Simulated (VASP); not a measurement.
A run of VASP 6.6.1 is set up as follows.

File INCAR:

```
SYSTEM = SnS2
  PREC = Accurate
  ENCUT = 400
  EDIFF = 1E-6
  ISMEAR = 0
  SIGMA = 0.04
  LREAL = .FALSE.
  LASPH = .TRUE.
  NELM = 120
  ALGO = Normal
  ISIF = 2
  LWAVE = .FALSE.
  LCHARG = .FALSE.
  LDIPOL = .TRUE.
  IDIPOL = 3
  DIPOL = 0.5 0.5 0.378
  GGA = CA
  NBANDS = 20
  GGA_COMPAT = .FALSE.
  NELMDL = -8
```

The input KPOINTS:

```
Automatic mesh
0
G
  12 12 1
  0 0 0
```

Contents of POSCAR:

```
SnS2
1.0
    3.5908388354      0.0000000000      0.0000000000
   -1.7954194177      3.1097576523      0.0000000000
    0.0000000000      0.0000000000     23.8400000000
S Sn
2 1
Direct
    0.3333333333      0.6666666667      0.3164532953
    0.6666666667      0.3333333333      0.4405052023
    0.0000000000      0.0000000000      0.3783849626
```

Potentials or basis: VASP PAW LDA potentials, release 64 (S, Sn_d).

Command:

```sh
$ cat potpaw_LDA.64/S/POTCAR potpaw_LDA.64/Sn_d/POTCAR > POTCAR
$ mpirun -np 1 vasp_std > vasp.out
```

**Question.** What does it give for the band gap on the k mesh?

**Answer.** 1.46 eV (least direct gap 1.76 eV).

**Question.** Predict the largest force.

**Answer.** 0.046 eV/Å.

Forces on the atoms (eV/Å):
```
S    0.000  0.000 -0.010
S    0.000  0.000 -0.036
Sn   0.000  0.000  0.046
```

Caveat: spin-orbit coupling is left out, which moves the levels of the heavy elements.

Run time: the LDA single point behind this (3 atoms in its input) took 3.6 min (wall time) on one MPI rank of Intel Xeon (Emerald Rapids). The host was shared with other jobs, which can slow a run.
